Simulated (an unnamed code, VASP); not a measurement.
**One calculation of Li6ZnCl8, two programs**

File INCAR:

```
ALGO = Normal ; EDIFF = 1E-6
ENCUT = 520 ; GGA = PE
ISIF = 2 ; ISMEAR = 0
LASPH = True ; LCHARG = True
LELF = True ; LREAL = Auto
LVHAR = True ; LWAVE = False
NBANDS = 56 ; NELM = 60
PREC = Accurate ; SIGMA = 0.02
```

The input KPOINTS:

```
k-points
0
Gamma
  3 3 3
```

POSCAR

```
Li6ZnCl8
1.0
    7.0009160000     -0.0174950000      0.3236820000
   -0.0149210000      6.7224020000     -0.0344140000
    0.3141190000     -0.0388610000      7.3281730000
Zn Cl Li
1 8 6
Direct
    0.0060275187      0.6048722870      0.0126387228
    0.0738547691      0.1025718880      0.5070125007
    0.8171718182      0.4561933659      0.8111658851
    0.0424262388      0.9424266551      0.9823362492
    0.3041909106      0.5921828984      0.4532573740
    0.5558402654      0.9964925606      0.6735547665
    0.5801966910      0.0884074657      0.1995047583
    0.8152593693      0.5921190237      0.2924160498
    0.2876901059      0.4376283881      0.9709117487
    0.7896253232      0.9556374590      0.4099871111
    0.2591164025      0.1369513949      0.7845774301
    0.0079128880      0.4470713293      0.5150234572
    0.7509320167      0.1046439986      0.9002597776
    0.4883596803      0.4275936839      0.2273478541
    0.3567581280      0.9276964875      0.4178420918
```

Input for the unnamed code:

```yaml
crystal:
  lattice:
    - [7.000916, -0.017495, 0.323682]
    - [-0.014921, 6.722402, -0.034414]
    - [0.314119, -0.038861, 7.328173]
  atoms:
    - { symbol: Zn, position: [0.0060275187, 0.604872287, 0.0126387228] }
    - { symbol: Cl, position: [0.0738547691, 0.102571888, 0.5070125007] }
    - { symbol: Cl, position: [0.8171718182, 0.4561933659, 0.8111658851] }
    - { symbol: Cl, position: [0.0424262388, 0.9424266551, 0.9823362492] }
    - { symbol: Cl, position: [0.3041909106, 0.5921828984, 0.453257374] }
    - { symbol: Cl, position: [0.5558402654, 0.9964925606, 0.6735547665] }
    - { symbol: Cl, position: [0.580196691, 0.0884074657, 0.1995047583] }
    - { symbol: Cl, position: [0.8152593693, 0.5921190237, 0.2924160498] }
    - { symbol: Cl, position: [0.2876901059, 0.4376283881, 0.9709117487] }
    - { symbol: Li, position: [0.7896253232, 0.955637459, 0.4099871111] }
    - { symbol: Li, position: [0.2591164025, 0.1369513949, 0.7845774301] }
    - { symbol: Li, position: [0.007912888, 0.4470713293, 0.5150234572] }
    - { symbol: Li, position: [0.7509320167, 0.1046439986, 0.9002597776] }
    - { symbol: Li, position: [0.4883596803, 0.4275936839, 0.2273478541] }
    - { symbol: Li, position: [0.356758128, 0.9276964875, 0.4178420918] }
basis:
  ecutwfc: 420
kpoints:
  mp_grid: { grid: [3, 3, 3] }
hamiltonian:
  xc: pbe
scf:
  occupations: { method: gaussian, width: 0.02 }
  n_extra_bands: 8
output:
  forces: true
  stress: true
  eigenvalues: true
  populations: true
  dos:
    method: { smearing: { sigma: 0.1, scheme: gaussian } }
    projected: true
    de: 0.02
  write_density: true
  write_potential: true
  elf: true
  volumetric_format: npy
```

Alike in both runs: task single point; functional PBE; k mesh 3 × 3 × 3; occupations gaussian, width 0.02 eV; no spin polarisation.

|  | VASP | unnamed code |
| --- | --- | --- |
| version | VASP 6.6.1 | unnamed code |
| potentials or method | VASP PAW PBE potentials, release 64 (Zn, Cl, Li_sv) | scalar-relativistic, plane waves, PAW |
| plane-wave cutoff (eV) | 520 | 420 |
| valence electrons in the cell | 86 | 86 |

VASP gave:

* gap on the k mesh at the Fermi level (eV): 4.70
* least direct gap on the mesh (eV): 4.70
* rms of the force components (eV/Å): 0.008

Q: Which values does the unnamed code return?

A: gap on the k mesh at the Fermi level (eV): 4.69; least direct gap on the mesh (eV): 4.69; rms of the force components (eV/Å): 0.007.

Atom by atom the forces differ by 0.005 eV/Å (rms over components). With one functional, cell and mesh, what is left measures potentials, basis and numerics.

Noted on VASP's run: the cutoff is under 1.25 times that of the potentials, so the pressure is a little rough.

Time and hardware:

|  | unnamed code | VASP |
| --- | --- | --- |
| wall time | 19 s | not given |
| run on | 2 threads | 1 core |
| processor | Arm Neoverse V1 | AMD EPYC 9R45 (Zen 5) |
| launch command | `dft run input.yaml --threads 2 --pin off --max-ram 5120MiB --backend cpu --events-out ev --progress --plain --runs-dir out` | `mpirun -np 1 vasp_std > vasp.out` |

Each time is that of a single run on a shared host, so it is rough. A run may also have computed things that aren't shown. The unnamed code was a development build.
